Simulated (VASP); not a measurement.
Sb, 1 atom in the cell. It takes space group Pm-3m (No. 221, cubic). Conventional cell: a = 3.062 Å, b = 3.062 Å, c = 3.062 Å, α = 90.00°, β = 90.00°, γ = 90.00°. Sb (site symmetry m-3m) has 6 Sb at 3.06 Å within 4.0 Å. This isn't the form of Sb at room conditions, which is rhombohedral.

| Item | Value |
| --- | --- |
| Program | VASP 6.6.1 |
| Task | single point |
| Functional | PBEsol |
| Potentials or basis | VASP PAW PBE potentials, release 64 (Sb) |
| Cutoff | 500 eV |
| k mesh | 14 × 14 × 14 |
| Occupations | fermi-dirac, width 0.05 eV |
| Spin | no spin polarisation |
| Dipole correction | no |
| Further INCAR settings | ALGO = Normal; EDIFF = 1e-06; NBANDS = 8 |

Potentials or basis: VASP PAW PBE potentials, release 64 (Sb).

The run is started by

```sh
$ cat potpaw_PBE.64/Sb/POTCAR > POTCAR
$ mpirun -np 1 vasp_std > vasp.out
```

Hardware: 1 thread of Intel Xeon 8259CL, on a shared host.

Problem. How long does it take, and how much memory?

Solution. It took 22 s on 1 thread of Intel Xeon 8259CL (shared host), peak memory 0.15 GiB. Counts: scf iterations 9, k points 120.
